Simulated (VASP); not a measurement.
# HfRu3 (Pm-3m) in VASP: single point with r2SCAN

Aim: the single point of HfRu3 with r2SCAN.

Everything below comes from runs of VASP 6.6.1. Logs are shortened: lines on timing, memory, paths and dates and some standing lists are left out, and cuts for length are marked.

### Step 1. The cell of the first run

It takes space group Pm-3m (No. 221, cubic). The conventional cell has a = 3.878 Å, b = 3.878 Å, c = 3.878 Å, α = 90.00°, β = 90.00°, γ = 90.00°. Within 3.6 Å of Ru (site symmetry 4/mmm) lie 8 Ru at 2.74 Å and 4 Hf at 2.74 Å. Within 3.6 Å of Hf (site symmetry m-3m) lie 12 Ru at 2.74 Å.

### Step 2. Single point, r2SCAN

The input, POSCAR:

```
HfRu3
1.0
    3.8783820000      0.0000000000      0.0000000000
    0.0000000000      3.8783820000      0.0000000000
    0.0000000000      0.0000000000      3.8783820000
Ru Hf
3 1
Direct
    0.0000000000      0.5000000000      0.5000000000
    0.5000000000      0.0000000000      0.5000000000
    0.5000000000      0.5000000000      0.0000000000
    0.0000000000      0.0000000000      0.0000000000
```

The input, INCAR.step1:

```
SYSTEM = HfRu3
ALGO = Normal
EDIFF = 1E-5
ENCUT = 550
GGA = PE
GGA_COMPAT = .False.
ISMEAR = -1
LASPH = .True.
LCHARG = .False.
LREAL = .False.
LWAVE = .True.
NBANDS = 34
NELM = 120
PREC = Accurate
SIGMA = 0.1
```

The input, INCAR.step2:

```
SYSTEM = HfRu3
ALGO = Normal
EDIFF = 1E-6
ENCUT = 550
GGA_COMPAT = .False.
ISIF = 2
ISMEAR = -1
ISTART = 1
LASPH = .True.
LCHARG = .False.
LMIXTAU = .True.
LREAL = .False.
LWAVE = .False.
METAGGA = R2SCAN
NBANDS = 34
NELM = 120
PREC = Accurate
SIGMA = 0.1
```

The input, KPOINTS:

```
k-points
0
Gamma
  9 9 9
  0 0 0
```

Potentials or basis: VASP PAW PBE potentials, release 64 (Ru_pv, Hf_pv).

Started as:

```console
> cat potpaw_PBE.64/Ru_pv/POTCAR potpaw_PBE.64/Hf_pv/POTCAR > POTCAR
> cp INCAR.step1 INCAR
> mpirun -np 1 vasp_std > vasp.out
> cp INCAR.step2 INCAR
> mpirun -np 1 vasp_std > vasp.out
```

OUTCAR:

```text
SYSTEM = HfRu3
   EDIFF = 1E-6
   ENCUT = 550
   ISIF = 2
   ISMEAR = -1
   ISTART = 1
   LASPH = .True.
   LREAL = .False.
   METAGGA = R2SCAN
   NELM = 120
   PREC = Accurate

 ion  position               nearest neighbor table
   1  0.000  0.500  0.500-   2 2.74   3 2.74   4 2.74   3 2.74   4 2.74   2 2.74   4 2.74   4 2.74
                             2 2.74   3 2.74   3 2.74   2 2.74
   2  0.500  0.000  0.500-   1 2.74   3 2.74   4 2.74   3 2.74   4 2.74   1 2.74   3 2.74   3 2.74
                             1 2.74   4 2.74   4 2.74   1 2.74
   3  0.500  0.500  0.000-   1 2.74   2 2.74   4 2.74   1 2.74   2 2.74   2 2.74   4 2.74   2 2.74
                             1 2.74   4 2.74   1 2.74   4 2.74
   4  0.000  0.000  0.000-   1 2.74   2 2.74   3 2.74   1 2.74   2 2.74   1 2.74   3 2.74   1 2.74
                             2 2.74   3 2.74   2 2.74   3 2.74

  LATTYP: Found a simple cubic cell.
 ALAT       =     3.8783820000

  Lattice vectors:

 A1 = (   3.8783820000,   0.0000000000,   0.0000000000)
 A2 = (   0.0000000000,   3.8783820000,   0.0000000000)
 A3 = (   0.0000000000,   0.0000000000,   3.8783820000)

Analysis of symmetry for initial positions (statically):
=====================================================================
 Subroutine PRICEL returns:
 Original cell was already a primitive cell.

 Routine SETGRP: Setting up the symmetry group for a
 simple cubic supercell.

 Subroutine GETGRP returns: Found 48 space group operations
 (whereof 48 operations were pure point group operations)
 out of a pool of 48 trial point group operations.

The static configuration has the point symmetry O_h .

Analysis of symmetry for dynamics (positions and initial velocities):
=====================================================================
 Subroutine PRICEL returns:
 Original cell was already a primitive cell.

 Routine SETGRP: Setting up the symmetry group for a
 simple cubic supercell.

 Subroutine GETGRP returns: Found 48 space group operations
 (whereof 48 operations were pure point group operations)
 out of a pool of 48 trial point group operations.

The dynamic configuration has the point symmetry O_h .

 Subroutine INISYM returns: Found 48 space group operations
 (whereof 48 operations are pure point group operations),
 and found     1 'primitive' translations

----------------------------------------------------------------------------------------

                                     Primitive cell

  volume of cell :      58.3380

  direct lattice vectors                    reciprocal lattice vectors
     3.878382000  0.000000000  0.000000000     0.257839480  0.000000000  0.000000000
     0.000000000  3.878382000  0.000000000     0.000000000  0.257839480  0.000000000
     0.000000000  0.000000000  3.878382000     0.000000000  0.000000000  0.257839480

  length of vectors
     3.878382000  3.878382000  3.878382000     0.257839480  0.257839480  0.257839480

  position of ions in fractional coordinates (direct lattice)
     0.000000000  0.500000000  0.500000000
     0.500000000  0.000000000  0.500000000
     0.500000000  0.500000000  0.000000000
     0.000000000  0.000000000  0.000000000

  ion indices of the primitive-cell ions
   primitive index   ion index
                 1           1
                 2           2
                 3           3
                 4           4

----------------------------------------------------------------------------------------

 KPOINTS: k-points

Automatic generation of k-mesh.
 Grid dimensions read from file:
 generate k-points for:    9    9    9

 Generating k-lattice:

  Cartesian coordinates                     Fractional coordinates (reciprocal lattice)
     0.028648831  0.000000000  0.000000000     0.111111111  0.000000000  0.000000000
     0.000000000  0.028648831  0.000000000     0.000000000  0.111111111  0.000000000
     0.000000000  0.000000000  0.028648831     0.000000000  0.000000000  0.111111111

  Length of vectors
     0.028648831  0.028648831  0.028648831

  Shift w.r.t. Gamma in fractional coordinates (k-lattice)
     0.000000000  0.000000000  0.000000000

 Subroutine IBZKPT returns following result:
 ===========================================

 Found     35 irreducible k-points:

 Following reciprocal coordinates:
            Coordinates               Weight
  0.000000  0.000000  0.000000      1.000000
  0.111111  0.000000  0.000000      6.000000
  0.222222  0.000000  0.000000      6.000000
  0.333333  0.000000  0.000000      6.000000
  0.444444  0.000000  0.000000      6.000000
  0.111111  0.111111  0.000000     12.000000
[... 16 lines left out ...]
  0.333333  0.333333  0.111111     24.000000
  0.444444  0.333333  0.111111     48.000000
 [... further k-points ...]
   k-points           NKPTS =     35   k-points in BZ     NKDIM =     35   number of bands    NBANDS=     34
   number of dos      NEDOS =    301   number of ions     NIONS =      4
   total plane-waves  NPLWV =  27000
   dimension x,y,z NGX =    30 NGY =   30 NGZ =   30
   dimension x,y,z NGXF=    60 NGYF=   60 NGZF=   60
   ions per type =               3   1
   NGX,Y,Z   is equivalent  to a cutoff of  12.86, 12.86, 12.86 a.u.
   NGXF,Y,Z  is equivalent  to a cutoff of  25.72, 25.72, 25.72 a.u.
 SYSTEM =  HfRu3
   PREC   = accura    normal or accurate (medium, high low for compatibility)
   ISTART =      1    job   : 0-new  1-cont  2-samecut
   ICHARG =      0    charge: 1-file 2-atom 10-const
   ISPIN  =      1    spin polarized calculation?
   LNONCOLLINEAR =      F non collinear calculations
   LSORBIT =      F    spin-orbit coupling
   LASPH  =      T    aspherical Exc in radial PAW
   ENCUT  =  550.0 eV  40.42 Ry    6.36 a.u.   7.42  7.42  7.42*2*pi/ulx,y,z
   NELM   =    120;   NELMIN=  2; NELMDL=  0     # of ELM steps
   EDIFF  = 0.1E-05   stopping-criterion for ELM
   LREAL  =      F    real-space projection
   EDIFFG = 0.1E-04   stopping-criterion for IOM
   NSW    =      0    number of steps for IOM
   IBRION =     -1    ionic relax: 0-MD 1-quasi-New 2-CG
   NFREE  =      0    steps in history (QN), initial steepest desc. (CG)
   ISIF   =      2    stress and relaxation
   ISYM   =      2    0-nonsym 1-usesym 2-fastsym
   POTIM  = 0.5000    time-step for ionic-motion
   TEBEG  =    0.0;   TEEND  =   0.0 temperature during run
   PSTRESS=    0.0 pullay stress
   NELECT =      52.0000    total number of electrons
   NUPDOWN=      -1.0000    fix difference up-down
   EMIN   =  10.00;   EMAX   =-10.00  energy-range for DOS
   EFERMI =   0.00;   METHOD = LEGACY
   ISMEAR =    -1;   SIGMA  =   0.10  broadening in eV -4-tet -1-fermi 0-gaus
   EFERMI_NEDOS =   21; number of points for ismear=-14 and -15
   IALGO  =     38    algorithm
   IMIX   =      4    mixing-type and parameters
     AMIX     =   0.40;   BMIX     =  1.00
     AMIX_MAG =   1.60;   BMIX_MAG =  1.00
  volume/ion in A,a.u.               =      14.58        98.42
  Fermi-wavevector in a.u.,A,eV,Ry     =   1.575525  2.977311 33.773466  2.482280
  Thomas-Fermi vector in A             =   2.676496
   LORBIT       =      0    0 simple, 1 ext, 2 COOP (PROOUT), +10 PAW based schemes
   METAGGA = R2SCAN    functional components
   LHFCALC =     F    Hartree Fock is set to
   AEXX    =    0.0000 exact exchange contribution
   IVDW    =     0    specifies the selected vdW correction
   LEPSILON=     F    determine dielectric tensor
   LRPA    =     F    only Hartree local field effects (RPA)
 non-spin polarized calculation
  energy-cutoff  :      550.00
  volume of cell :       58.34
 maximum number of plane-waves:      1743
 NGX is ok and might be reduce to    30

 number of electron      52.0000012 magnetization

 Free energy of the ion-electron system (eV)
  ---------------------------------------------------
  ext. energy  EPLUGINS =         0.00000000
  ---------------------------------------------------
  free energy    TOTEN  =      -122.34247265 eV

  energy without entropy =     -122.19967348  energy(sigma->0) =     -122.27107307

 E-fermi :  10.3965     XC(G=0): -14.7746

 val. band max:       10.3962094385   @ k =   0.2222   0.2222   0.1111
 cond. band min:      10.3986857046   @ k =   0.2222   0.1111   0.0000
 fundamental gap:      0.0024762661
 Fermi energy:        10.3964524827

 k-point     1 :       0.0000    0.0000    0.0000
  band No.  band energies     occupation
      1     -33.5955      2.00000
      2     -33.5955      2.00000
      3     -33.5955      2.00000
      4     -33.1647      2.00000
      5     -33.1647      2.00000
      6     -33.1647      2.00000
[... 26 lines left out ...]
     33      15.8512      0.00000
     34      17.5779      0.00000

 k-point     2 :       0.1111    0.0000    0.0000
  band No.  band energies     occupation
      1     -33.5844      2.00000
      2     -33.5844      2.00000
      3     -33.5775      2.00000
      4     -33.1684      2.00000
      5     -33.1684      2.00000
      6     -33.1662      2.00000
[... 26 lines left out ...]
     33      15.9004      0.00000
     34      17.5396      0.00000

 k-point     3 :       0.2222    0.0000    0.0000
  band No.  band energies     occupation
      1     -33.5537      2.00000
      2     -33.5537      2.00000
      3     -33.5253      2.00000
      4     -33.1807      2.00000
      5     -33.1807      2.00000
      6     -33.1700      2.00000
[... 26 lines left out ...]
     33      15.5279      0.00000
     34      17.4537      0.00000
[... 704 lines left out ...]
 k-point    23 :       0.3333    0.3333    0.1111
  band No.  band energies     occupation
      1     -33.6005      2.00000
      2     -33.4337      2.00000
      3     -33.3521      2.00000
      4     -33.3437      2.00000
      5     -33.2401      2.00000
      6     -33.1798      2.00000
[... 26 lines left out ...]
     33      14.8754      0.00000
     34      16.0892      0.00000

 k-point    24 :       0.4444    0.3333    0.1111
  band No.  band energies     occupation
      1     -33.5955      2.00000
      2     -33.4653      2.00000
      3     -33.3383      2.00000
      4     -33.3311      2.00000
      5     -33.2670      2.00000
      6     -33.1458      2.00000
[... 26 lines left out ...]
     33      14.7257      0.00000
     34      15.4313      0.00000

 [... further k-points ...]
[... 5 lines left out ...]
  --------------------------------------------------------------------------------------
  -------------------------------------------------------------------------------------
  Total        3.4312710      3.4312710      3.4312710     -0.0000000     -0.0000000      0.0000000
  in kB       94.2353510     94.2353510     94.2353510     -0.0000000     -0.0000000      0.0000000
  external PRESSURE =      94.2353510 kB  Pullay stress =       0.0000000 kB

 VOLUME and BASIS-vectors are now :
 -----------------------------------------------------------------------------
  energy-cutoff  :      550.00
  volume of cell :       58.34
      direct lattice vectors                 reciprocal lattice vectors
     3.878382000  0.000000000  0.000000000     0.257839480  0.000000000  0.000000000
     0.000000000  3.878382000  0.000000000     0.000000000  0.257839480  0.000000000
     0.000000000  0.000000000  3.878382000     0.000000000  0.000000000  0.257839480

 POSITION                                       TOTAL-FORCE (eV/Angst)
 -----------------------------------------------------------------------------------
      0.00000      1.93919      1.93919         0.000000      0.000000      0.000000
      1.93919      0.00000      1.93919         0.000000      0.000000      0.000000
      1.93919      1.93919      0.00000         0.000000      0.000000      0.000000
      0.00000      0.00000      0.00000         0.000000      0.000000      0.000000
 -----------------------------------------------------------------------------------
    total drift:                                0.000000      0.000000     -0.000000

  FREE ENERGIE OF THE ION-ELECTRON SYSTEM (eV)
  ---------------------------------------------------
  free  energy   TOTEN  =      -122.3424726544 eV

  energy  without entropy=     -122.1996734758  energy(sigma->0) =     -122.27107307
```

It took 5.5 min on 1 thread of Intel Xeon (Emerald Rapids), shared host; peak memory 0.21 GiB.

What came out:

* Free energy: -122.3425 eV
* Pressure: 9.4 GPa
* Band gap on the k mesh: zero (bands 26 and 27 overlap by 3.03 eV)

Caveat: the cell stands under pressure; the PAW data sets were made with another functional, which shifts forces and pressure a little; spin-orbit coupling is left out, which moves the levels of the heavy elements.
